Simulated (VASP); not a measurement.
Wanted: the native input for a VASP 6.6.1 run.

- Task: single point
- Functional: PBE
- Potentials or basis: VASP PAW PBE potentials, release 64 (Cs_sv, Hg, S)
- Cutoff: 520 eV
- k mesh: 6 × 6 × 6
- Occupations: gaussian, width 0.1 eV
- Spin: no spin polarisation
- Dipole correction: no
- Further INCAR settings: ALGO = Normal; EDIFF = 1e-06; NBANDS = 50

The structure of CsHgS3 lies in POSCAR:

```
CsHgS3
1.0
    3.7636205691      2.1729273487      5.7376745532
   -3.7636205691      2.1729273487      5.7376745532
    0.0000000000     -4.3458546974      5.7376745532
Cs Hg S
2 2 6
Direct
    0.7500000000      0.7500000000      0.7500000000
    0.2500000000      0.2500000000      0.2500000000
    0.5000000000      0.5000000000      0.5000000000
    0.0000000000      0.0000000000      0.0000000000
    0.7499540139      0.2500000000      0.7500459861
    0.7500459861      0.7499540139      0.2500000000
    0.2500000000      0.7500459861      0.7499540139
    0.2500459861      0.7500000000      0.2499540139
    0.2499540139      0.2500459861      0.7500000000
    0.7500000000      0.2499540139      0.2500459861
```

These files were run (other wordings do the same):

INCAR

```
SYSTEM = CsHgS3
PREC     = Accurate       ! precision mode
ENCUT    = 520            ! plane-wave cutoff, eV
EDIFF    = 1E-6           ! SCF threshold, eV
ISMEAR   = 0              ! smearing method
SIGMA    = 0.1            ! smearing width, eV
LREAL    = .FALSE.        ! projectors in reciprocal space
LASPH    = .TRUE.         ! aspherical terms in the spheres
NELM     = 60             ! most SCF steps
ALGO     = Normal         ! electronic algorithm
ISIF     = 2              ! what is computed and relaxed
LWAVE    = .FALSE.        ! write WAVECAR
LCHARG   = .TRUE.         ! write CHGCAR
GGA      = PE             ! functional
LELF     = .TRUE.         ! ELF
LVHAR    = .TRUE.       
NBANDS   = 50             ! bands
```

KPOINTS

```
Automatic mesh
0
G
  6 6 6
  0 0 0
```

Potentials or basis: VASP PAW PBE potentials, release 64 (Cs_sv, Hg, S).

The run is started by

```bash
$ cat potpaw_PBE.64/Cs_sv/POTCAR potpaw_PBE.64/Hg/POTCAR potpaw_PBE.64/S/POTCAR > POTCAR
$ mpirun -np 1 vasp_std > vasp.out
```

It gave:

| Quantity | Value |
| --- | --- |
| Pressure | 0.2 GPa |
| Band gap on the k mesh | zero (bands 39 and 40 overlap by 0.60 eV) |

Caveat: spin-orbit coupling is left out, which moves the levels of the heavy elements.

It took 14 min on 1 thread of Intel Xeon 8481C, with other jobs on the host, peak memory 0.64 GiB.
